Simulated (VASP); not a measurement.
# H20CO9 in VASP: notebook

The runs below take H20CO9 through single point, with PBE+D3(BJ).

Everything below comes from runs of VASP 6.6.1. Logs are shortened: lines on timing, memory, paths and dates and some standing lists are left out, and cuts for length are marked.

## (1) The cell of the first run

The cell holds a disordered packing, 30 atoms: a = 6.746 Å, b = 6.746 Å, c = 6.746 Å, α = 90.00°, β = 90.00°, γ = 90.00°.

## (2) Single point, PBE+D3(BJ)

Contents of INCAR:

```
SYSTEM = H20CO9
PREC = Accurate
ENCUT = 520
EDIFF = 1E-6
ISMEAR = -1
SIGMA = 0.02
LREAL = .FALSE.
LASPH = .TRUE.
NELM = 120
ALGO = Normal
ISIF = 2
LWAVE = .FALSE.
LCHARG = .FALSE.
GGA = PE
IVDW = 12
NBANDS = 60
GGA_COMPAT = .FALSE.
```

Contents of KPOINTS:

```
Automatic mesh
0
G
  1 1 1
  0 0 0
```

Contents of POSCAR:

```
H20CO9
1.0
    6.7459970000      0.0000000000      0.0000000000
    0.0000000000      6.7459970000      0.0000000000
    0.0000000000      0.0000000000      6.7459970000
O H C
9 20 1
Direct
    0.2906316146      0.9739108986      0.8024907215
    0.8080347501      0.3450490713      0.4867182716
    0.0148087822      0.4999409279      0.9654910905
    0.5274980110      0.6197453097      0.2193745417
    0.1880077919      0.7208126538      0.4100654062
    0.7008749040      0.7605547408      0.8155947890
    0.8013344803      0.1593241147      0.0493477836
    0.9594875302     -0.0237029456      0.5942635314
    0.3942930897      0.2661874887      0.0604803115
    0.3529945240      1.1022388536      0.8513196789
    0.3895198886      0.8591761900      0.8301960407
    0.7896386553      0.4890604013      0.5001336348
    0.7896238317      0.3065669908      0.3484881479
    0.1381115349      0.4951973741      0.8906467050
   -0.0394159677      0.3685000156      0.9481919426
    0.4241626553      0.6993184254      0.3102580686
    0.6012454497      0.7041953917      0.1309665569
    0.1104062157      0.8327308773      0.4631635620
    0.0864809160      0.6765790142      0.3140825589
    0.7776018875      0.8502523793      0.7197750014
    0.7963537487      0.6679664992      0.8544029889
    0.6835312853      0.2057516480     -0.0253335422
    0.8247706010      0.0257930740      0.0017047147
    0.9000596947      0.1106730406      0.5697304639
    1.0568786200     -0.0027127199      0.7046993943
    0.3931220248      0.0072487432      0.2017492744
    0.4394013220      0.4032910184      0.0974503843
    0.3937594399      0.2000890306      0.3633265772
    0.1697302860      0.1674770979      0.2358732149
    0.3319153566      0.1605100032      0.2264602252
```

Potentials or basis: VASP PAW PBE potentials, release 64 (O, H, C).

Run with:

```sh
$ cat potpaw_PBE.64/O/POTCAR potpaw_PBE.64/H/POTCAR potpaw_PBE.64/C/POTCAR > POTCAR
$ mpirun -np 1 vasp_gam > vasp.out
```

OUTCAR:

```text
SYSTEM = H20CO9
   PREC = Accurate
   ENCUT = 520
   EDIFF = 1E-6
   ISMEAR = -1
   LREAL = .FALSE.
   LASPH = .TRUE.
   NELM = 120
   ISIF = 2
   GGA = PE
   IVDW = 12
 IVDW          = 12

 ion  position               nearest neighbor table
   1  0.291  0.974  0.802-  10 1.02  11 1.04
   2  0.808  0.345  0.487-  13 0.98  12 0.98
   3  0.015  0.500  0.965-  15 0.97  14 0.97
   4  0.527  0.620  0.219-  17 0.96  16 1.07
   5  0.188  0.721  0.410-  18 0.99  19 0.99
   6  0.701  0.761  0.816-  21 0.93  20 1.03
   7  0.801  0.159  0.049-  23 0.97  22 0.99
   8  0.959  0.976  0.594-  25 1.00  24 1.00
   9  0.394  0.266  0.060-  27 1.01  30 1.39
  10  0.353  0.102  0.851-   1 1.02
  11  0.390  0.859  0.830-   1 1.04
  12  0.790  0.489  0.500-   2 0.98
  13  0.790  0.307  0.348-   2 0.98
  14  0.138  0.495  0.891-   3 0.97
  15  0.961  0.369  0.948-   3 0.97
[... 12 lines left out ...]
  28  0.394  0.200  0.363-  30 1.05
  29  0.170  0.167  0.236-  30 1.10
  30  0.332  0.161  0.226-  28 1.05  29 1.10  26 1.13   9 1.39

  LATTYP: Found a simple cubic cell.
 ALAT       =     6.7459970000

  Lattice vectors:

 A1 = (   6.7459970000,   0.0000000000,   0.0000000000)
 A2 = (   0.0000000000,   6.7459970000,   0.0000000000)
 A3 = (   0.0000000000,   0.0000000000,   6.7459970000)

Analysis of symmetry for initial positions (statically):
=====================================================================
 Subroutine PRICEL returns:
 Original cell was already a primitive cell.

 Routine SETGRP: Setting up the symmetry group for a
 simple cubic supercell.

 Subroutine GETGRP returns: Found  1 space group operations
 (whereof  1 operations were pure point group operations)
 out of a pool of 48 trial point group operations.

The static configuration has the point symmetry C_1 .

Analysis of symmetry for dynamics (positions and initial velocities):
=====================================================================
 Subroutine PRICEL returns:
 Original cell was already a primitive cell.

 Routine SETGRP: Setting up the symmetry group for a
 simple cubic supercell.

 Subroutine GETGRP returns: Found  1 space group operations
 (whereof  1 operations were pure point group operations)
 out of a pool of 48 trial point group operations.

The dynamic configuration has the point symmetry C_1 .

 Subroutine INISYM returns: Found  1 space group operations
 (whereof  1 operations are pure point group operations),
 and found     1 'primitive' translations

----------------------------------------------------------------------------------------

                                     Primitive cell

  volume of cell :     307.0000

  direct lattice vectors                    reciprocal lattice vectors
     6.745997000  0.000000000  0.000000000     0.148236058  0.000000000  0.000000000
     0.000000000  6.745997000  0.000000000     0.000000000  0.148236058  0.000000000
     0.000000000  0.000000000  6.745997000     0.000000000  0.000000000  0.148236058

  length of vectors
     6.745997000  6.745997000  6.745997000     0.148236058  0.148236058  0.148236058

  position of ions in fractional coordinates (direct lattice)
     0.290631615  0.973910899  0.802490721
     0.808034750  0.345049071  0.486718272
     0.014808782  0.499940928  0.965491091
     0.527498011  0.619745310  0.219374542
     0.188007792  0.720812654  0.410065406
     0.700874904  0.760554741  0.815594789
[... 22 lines left out ...]
     0.169730286  0.167477098  0.235873215
     0.331915357  0.160510003  0.226460225

  ion indices of the primitive-cell ions
   primitive index   ion index
                 1           1
                 2           2
                 3           3
                 4           4
                 5           5
                 6           6
[... 22 lines left out ...]
                29          29
                30          30

----------------------------------------------------------------------------------------

 KPOINTS: Automatic mesh

Automatic generation of k-mesh.
 Grid dimensions read from file:
 generate k-points for:    1    1    1

 Generating k-lattice:

  Cartesian coordinates                     Fractional coordinates (reciprocal lattice)
     0.148236058  0.000000000  0.000000000     1.000000000  0.000000000  0.000000000
     0.000000000  0.148236058  0.000000000     0.000000000  1.000000000  0.000000000
     0.000000000  0.000000000  0.148236058     0.000000000  0.000000000  1.000000000

  Length of vectors
     0.148236058  0.148236058  0.148236058

  Shift w.r.t. Gamma in fractional coordinates (k-lattice)
     0.000000000  0.000000000  0.000000000

 Subroutine IBZKPT returns following result:
 ===========================================

 Found      1 irreducible k-points:

 Following reciprocal coordinates:
            Coordinates               Weight
  0.000000  0.000000  0.000000      1.000000
   k-points           NKPTS =      1   k-points in BZ     NKDIM =      1   number of bands    NBANDS=     60
   number of dos      NEDOS =    301   number of ions     NIONS =     30
   total plane-waves  NPLWV = 125000
   dimension x,y,z NGX =    50 NGY =   50 NGZ =   50
   dimension x,y,z NGXF=   100 NGYF=  100 NGZF=  100
   ions per type =               9  20   1
   NGX,Y,Z   is equivalent  to a cutoff of  12.32, 12.32, 12.32 a.u.
   NGXF,Y,Z  is equivalent  to a cutoff of  24.64, 24.64, 24.64 a.u.
 SYSTEM =  H20CO9
   PREC   = accura    normal or accurate (medium, high low for compatibility)
   ISTART =      0    job   : 0-new  1-cont  2-samecut
   ICHARG =      2    charge: 1-file 2-atom 10-const
   ISPIN  =      1    spin polarized calculation?
   LNONCOLLINEAR =      F non collinear calculations
   LSORBIT =      F    spin-orbit coupling
   LASPH  =      T    aspherical Exc in radial PAW
   ENCUT  =  520.0 eV  38.22 Ry    6.18 a.u.  12.54 12.54 12.54*2*pi/ulx,y,z
   NELM   =    120;   NELMIN=  2; NELMDL= -5     # of ELM steps
   EDIFF  = 0.1E-05   stopping-criterion for ELM
   LREAL  =      F    real-space projection
   EDIFFG = 0.1E-04   stopping-criterion for IOM
   NSW    =      0    number of steps for IOM
   IBRION =     -1    ionic relax: 0-MD 1-quasi-New 2-CG
   NFREE  =      0    steps in history (QN), initial steepest desc. (CG)
   ISIF   =      2    stress and relaxation
   ISYM   =      2    0-nonsym 1-usesym 2-fastsym
   POTIM  = 0.5000    time-step for ionic-motion
   TEBEG  =    0.0;   TEEND  =   0.0 temperature during run
   PSTRESS=    0.0 pullay stress
   NELECT =      78.0000    total number of electrons
   NUPDOWN=      -1.0000    fix difference up-down
   EMIN   =  10.00;   EMAX   =-10.00  energy-range for DOS
   EFERMI =   0.00;   METHOD = LEGACY
   ISMEAR =    -1;   SIGMA  =   0.02  broadening in eV -4-tet -1-fermi 0-gaus
   EFERMI_NEDOS =   21; number of points for ismear=-14 and -15
   IALGO  =     38    algorithm
   IMIX   =      4    mixing-type and parameters
     AMIX     =   0.40;   BMIX     =  1.00
     AMIX_MAG =   1.60;   BMIX_MAG =  1.00
  volume/ion in A,a.u.               =      10.23        69.06
  Fermi-wavevector in a.u.,A,eV,Ry     =   1.036876  1.959412 14.627789  1.075112
  Thomas-Fermi vector in A             =   2.171288
   LORBIT       =      0    0 simple, 1 ext, 2 COOP (PROOUT), +10 PAW based schemes
   GGA     = PE    functional components
   LHFCALC =     F    Hartree Fock is set to
   AEXX    =    0.0000 exact exchange contribution
   IVDW    =    12    specifies the selected vdW correction
   LEPSILON=     F    determine dielectric tensor
   LRPA    =     F    only Hartree local field effects (RPA)
 non-spin polarized calculation
  energy-cutoff  :      520.00
  volume of cell :      307.00
 maximum number of plane-waves:      4145
 NGX is ok and might be reduce to    50

 number of electron      77.9999981 magnetization

 Free energy of the ion-electron system (eV)
  ---------------------------------------------------
  ext. energy  EPLUGINS =         0.00000000
  ---------------------------------------------------
  free energy    TOTEN  =      -146.66217364 eV

  energy without entropy =     -146.66217364  energy(sigma->0) =     -146.66217364

 E-fermi :  -2.7541     XC(G=0):  -6.7383

 val. band max:       -3.3364154404   @ k =   0.0000   0.0000   0.0000
 cond. band min:       0.9482057310   @ k =   0.0000   0.0000   0.0000
 fundamental gap:      4.2846211713
 Fermi energy:        -2.7540831835

 k-point     1 :       0.0000    0.0000    0.0000
  band No.  band energies     occupation
      1     -22.7595      2.00000
      2     -22.5160      2.00000
      3     -22.4359      2.00000
      4     -22.1556      2.00000
      5     -22.0850      2.00000
      6     -21.9138      2.00000
[... 43 lines left out ...]
     50       6.3080      0.00000
     51       6.3744      0.00000
 [bands above 51 left out]

------------------------ aborting loop because EDIFF is reached ----------------------------------------

 Edisp (eV)   -1.01386

 E8    (eV) :    -0.2098

  FORCE on cell =-STRESS in cart. coord.  units (eV):
  Direction    XX          YY          ZZ          XY          YZ          ZX
  --------------------------------------------------------------------------------------
  -------------------------------------------------------------------------------------
  Total      -2.76937    -1.85744    -0.72162     2.58152    -1.42987     0.98595
  in kB     -14.45281    -9.69366    -3.76601    13.47247    -7.46225     5.14551
  external pressure =       -9.30 kB  Pullay stress =        0.00 kB

 VOLUME and BASIS-vectors are now :
 -----------------------------------------------------------------------------
  energy-cutoff  :      520.00
  volume of cell :      307.00
      direct lattice vectors                 reciprocal lattice vectors
     6.745997000  0.000000000  0.000000000     0.148236058  0.000000000  0.000000000
     0.000000000  6.745997000  0.000000000     0.000000000  0.148236058  0.000000000
     0.000000000  0.000000000  6.745997000     0.000000000  0.000000000  0.148236058

 POSITION                                       TOTAL-FORCE (eV/Angst)
 -----------------------------------------------------------------------------------
      1.96060      6.57000      5.41360         1.814786     -0.641087      0.643101
      5.45100      2.32770      3.28340         0.049200      0.013037      0.239466
      0.09990      3.37260      6.51320         0.234122      0.911586     -0.265195
      3.55850      4.18080      1.47990        -1.453945      0.281863      1.565515
      1.26830      4.86260      2.76630        -0.746992     -0.395207     -0.766662
      4.72810      5.13070      5.50200        -1.336849      2.386077     -1.148782
[... 22 lines left out ...]
      1.14500      1.12980      1.59120        -0.131228     -0.388829      0.107016
      2.23910      1.08280      1.52770        -0.379545     -2.175284     -0.926423
 -----------------------------------------------------------------------------------
    total drift:                               -0.000577      0.000008     -0.000629

  FREE ENERGIE OF THE ION-ELECTRON SYSTEM (eV)
  ---------------------------------------------------
  free  energy   TOTEN  =      -147.6760321902 eV

  energy  without entropy=     -147.6760321902  energy(sigma->0) =     -147.67603219
```

Wall time 43 s (1 thread of Intel Xeon Platinum 8259CL at 2.50GHz (Skylake/Cascade Lake), shared host); peak memory 0.32 GiB.

Results:

* Free energy: -147.6760 eV
* Pressure: -0.9 GPa
* Largest force: 2.967 eV/Å
* Dispersion energy per atom: -0.034 eV

Forces in eV/Å, atoms in the order of the input:
```
O    1.815 -0.641  0.643
O    0.049  0.013  0.239
O    0.234  0.912 -0.265
O   -1.454  0.282  1.566
O   -0.747 -0.395 -0.767
O   -1.337  2.386 -1.149
O   -0.133  0.608 -0.294
O   -0.691  1.016  0.571
O    1.047  1.675 -1.134
H   -0.470 -1.313 -0.030
H   -1.312  1.987 -0.511
H   -0.091 -0.673 -0.288
H   -0.081  0.401 -0.116
H    0.001  0.149  0.089
H   -0.369 -0.866  0.357
H    1.187 -1.133 -1.654
H   -0.031  0.642 -0.244
H    0.308  0.522  0.562
H    0.853 -0.457 -0.038
H   -0.423 -0.649  0.561
H    1.905 -1.853  0.795
H    0.052 -0.362  0.625
H   -0.067 -0.383 -0.125
H    0.372 -0.385 -0.069
H    0.234 -0.297 -0.474
H   -0.938  0.381  0.221
H   -0.232 -0.143  0.261
H    0.829  1.140  1.486
H   -0.131 -0.389  0.107
C   -0.380 -2.175 -0.926
```

Levels at points of the mesh, in eV from the Fermi level:
```csv
k point,band 35,band 36,band 37,band 38,band 39,band 40,band 41,band 42,band 43,band 44
"(0.00, 0.00, 0.00)",-1.38,-1.25,-1.12,-1.03,-0.58,3.70,6.34,6.82,7.12,7.28
```

Caveat: the k points lie up to 0.93 Å⁻¹ apart, too coarse for converged energies, forces and pressures; the atoms stand as in a frame of molecular dynamics.

(Part 1 of 2 ends here.)
